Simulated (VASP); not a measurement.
Write the native input for VASP 6.6.1 that does the following.

| Property | Result |
| --- | --- |
| Task | single point |
| Functional | PBE |
| Potentials or basis | VASP PAW PBE potentials, release 64 (Sb, S) |
| Cutoff | 500 eV |
| k mesh | 3 × 3 × 2 |
| Occupations | gaussian, width 0.2 eV |
| Spin | no spin polarisation |
| Dipole correction | no |
| Further INCAR settings | ALGO = Normal; EDIFF = 1e-06; NBANDS = 28 |

The structure of Sb5S2 lies in POSCAR:

```
Sb5S2
1.0
    6.3460718037     -0.0000000031      0.0000000000
   -3.1730358992      5.4958593978      0.0000000000
    0.0000000000      0.0000000000      5.1412088696
Sb S
5 2
Direct
    0.5000000000      0.0000000000      0.0000000000
    0.0000000000      0.5000000000      0.0000000000
    0.5000000000      0.5000000000      0.0000000000
    0.3333333333      0.6666666667      0.5000000000
    0.6666666667      0.3333333333      0.5000000000
    0.0000000000      0.0000000000      0.5000000000
    0.0000000000      0.0000000000      0.0000000000
```

The cell was generated, and may not be a known phase.

One way to write it, as run:

INCAR

```
SYSTEM = Sb5S2
  PREC = Accurate
  ENCUT = 500
  EDIFF = 1E-6
  ISMEAR = 0
  SIGMA = 0.2
  LREAL = .False.
  LASPH = .True.
  NELM = 120
  ALGO = Normal
  ISIF = 2
  LWAVE = .False.
  LCHARG = .False.
  GGA = PE
  NBANDS = 28
  GGA_COMPAT = .False.
```

KPOINTS

```
Automatic mesh
0
Gamma
  3 3 2
  0 0 0
```

Potentials or basis: VASP PAW PBE potentials, release 64 (Sb, S).

Launch:

```console
$ cat potpaw_PBE.64/Sb/POTCAR potpaw_PBE.64/S/POTCAR > POTCAR
$ mpirun -np 1 vasp_std > vasp.out
```

It gave:

```yaml
Pressure: -0.2 GPa
Band_gap_on_the_k_mesh: zero (an odd number of electrons rules out a gap without spin polarisation)
```

Caveat: the k points lie up to 0.61 Å⁻¹ apart, too coarse for converged energies and pressures of a metal; spin-orbit coupling is left out, which moves the levels of the heavy elements; an odd number of electrons without spin polarisation forces a metal; a magnetic or distorted state may lie lower.

Wall time 49 s on 1 thread of Intel(R) Xeon(R) Processor (Emerald Rapids), on a shared host, peak memory 0.29 GiB.
